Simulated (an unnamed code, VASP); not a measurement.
# One calculation of Bi, two programs

```
CELL_PARAMETERS angstrom
2.26599 1.30827 3.88164
-2.26599 1.30827 3.88164
0.00000 -2.61654 3.88164
ATOMIC_POSITIONS crystal
Bi 0.23717 0.23717 0.23717
Bi 0.76283 0.76283 0.76283
```

Alike in both runs: functional PBE; dispersion D4; k mesh 12 × 12 × 12; occupations gaussian, width 0.1 eV; no spin polarisation.

The unnamed code relaxed the structure, and its values are those at the end. VASP's run is a single point on that final structure, the one shown.

|  | VASP | unnamed code |
| --- | --- | --- |
| version | VASP 6.6.1 | unnamed code |
| potentials or method | VASP PAW PBE potentials, release 64 (Bi_d) | scalar-relativistic, plane waves, PAW |
| plane-wave cutoff (eV) | 520 | 420 |
| valence electrons in the cell | 30 | 30 |

The unnamed code gave:

| Item | Value |
| --- | --- |
| gap on the k mesh at the Fermi level (eV) | none |
| pressure (GPa) | 0.0 |
| rms of the force components (eV/Å) | 0.000 |

**Question.** What did VASP give for the same quantities?

**Answer.** gap on the k mesh at the Fermi level (eV): none; pressure (GPa): -0.1; rms of the force components (eV/Å): 0.003.

A gap of «none» marks a metal or a gap that the smearing closes.

Neither program's run includes spin-orbit coupling.

Run times:

|  | unnamed code | VASP |
| --- | --- | --- |
| wall time | 87 s | not given |
| run on | 1 thread | 1 core |
| processor | Arm Neoverse V2 | Intel Xeon Platinum 8259CL (Skylake/Cascade Lake) |
| launch command | `dft run input.yaml --threads 1 --pin off --max-ram 3072MiB --backend cpu --events-out ev --progress --plain --runs-dir out` | `mpirun -np 1 vasp_std > vasp.out` |

Each run was timed once on a host shared with other jobs, which can slow it. The unnamed code's time covers its whole relaxation, of 7 steps. The unnamed code was a development build.
